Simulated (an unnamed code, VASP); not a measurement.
**MgO: VASP beside the unnamed code**

```
CELL_PARAMETERS angstrom
5.52307 0.00000 0.00000
0.00000 5.52307 0.00000
0.00000 0.00000 5.52307
ATOMIC_POSITIONS crystal
Mg 0.25000 0.98150 0.50000
Mg 0.00000 0.51850 0.25000
Mg 0.50000 0.75000 0.00000
Mg 0.75000 0.98150 0.50000
Mg 0.00000 0.51850 0.75000
Mg 0.50000 0.25000 0.00000
O 0.25000 0.48523 0.00000
O 0.50000 0.01477 0.25000
O 0.00000 0.75000 0.50000
O 0.75000 0.48523 0.00000
O 0.50000 0.01477 0.75000
O 0.00000 0.25000 0.50000
```

Change from the starting cell: mode 14 frozen in at -0.043 Å and mode 24 at -0.115 Å (largest displacements).

Alike in both runs: task single point; functional LDA; k mesh 4 × 4 × 4; occupations gaussian, width 0.05 eV; no spin polarisation.

```csv
,VASP,unnamed code
version,VASP 6.6.1,unnamed code
potentials or method,"VASP PAW LDA potentials, release 64 (Mg, O), cutoff 520 eV","scalar-relativistic, plane waves, PAW"
valence electrons in the cell,48,96
```

VASP gave:

```
gap on the k mesh at the Fermi level (eV)                     : 2.60
least direct gap on the mesh (eV)                             : 2.63
pressure (GPa)                                                : -0.2
traceless stress, the component that is largest in VASP (GPa) : -0.50
rms of the force components (eV/Å)                            : 0.839
```

Question: Estimate the unnamed code's values.

Answer: gap on the k mesh at the Fermi level (eV): 2.62; least direct gap on the mesh (eV): 2.65; pressure (GPa): 0.4; traceless stress, the component that is largest in VASP (GPa): -0.50; rms of the force components (eV/Å): 0.821.

LDA's correlation is that of Perdew and Zunger in VASP and of Perdew and Wang (1992) in the unnamed code. Atom by atom the forces differ by 0.018 eV/Å (rms over components). VASP's potentials hold 48 valence electrons a cell and the unnamed code's 96, so a difference there can come from the potentials and not from the codes.

Time and hardware:

- unnamed code: 6.7 s of wall time on 4 threads of an Arm Neoverse V1, started by `dft run input.yaml --threads 4 --pin off --max-ram 8192MiB --backend cpu --events-out ev --progress --plain --runs-dir out`.

Each time is that of a single run on a shared host, so it is rough. A run may also have computed things that aren't shown. The unnamed code was a development build. These times show the scale of the cost.
